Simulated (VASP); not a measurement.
A run of VASP 6.6.1 is set up as follows.

INCAR

```
PREC = Accurate
ENCUT = 400
EDIFF = 1E-6
ISMEAR = 0
SIGMA = 0.04
LREAL = False
LASPH = True
NELM = 120
ALGO = Normal
ISIF = 2
LWAVE = False
LCHARG = False
LDIPOL = True
IDIPOL = 3
DIPOL = 0.5 0.5 0.382
GGA = PE
NBANDS = 18
GGA_COMPAT = False
NELMDL = -8
```

The input KPOINTS:

```
Automatic mesh
0
Gamma
  12 12 1
```

POSCAR

```
HfS2
1.0
    3.6284043587      0.0000000000      0.0000000000
   -1.8142021794      3.1422903499      0.0000000000
    0.0000000000      0.0000000000     22.8800000000
S Hf
2 1
Direct
    0.3333333333      0.6666666667      0.3185310531
    0.6666666667      0.3333333333      0.4459205385
    0.0000000000      0.0000000000      0.3822109129
```

Potentials or basis: VASP PAW PBE potentials, release 64 (S, Hf_pv).

Run with:

```bash
$ cat potpaw_PBE.64/S/POTCAR potpaw_PBE.64/Hf_pv/POTCAR > POTCAR
$ mpirun -np 1 vasp_std > vasp.out
```

Problem. Estimate the band gap on the k mesh.

Solution. 1.24 eV (least direct gap 2.08 eV).

Problem. Estimate the largest force.

Solution. 0.071 eV/Å.

Forces on the atoms (eV/Å):
```
S    0.000  0.000  0.065
S    0.000  0.000 -0.071
Hf   0.000  0.000  0.006
```

Caveat: spin-orbit coupling is left out, which moves the levels of the heavy elements.

Time and hardware: the PBE single point behind this (3 atoms in its input) took 72 s of wall time on one MPI rank of Intel Xeon (Emerald Rapids). The host was shared with other jobs.
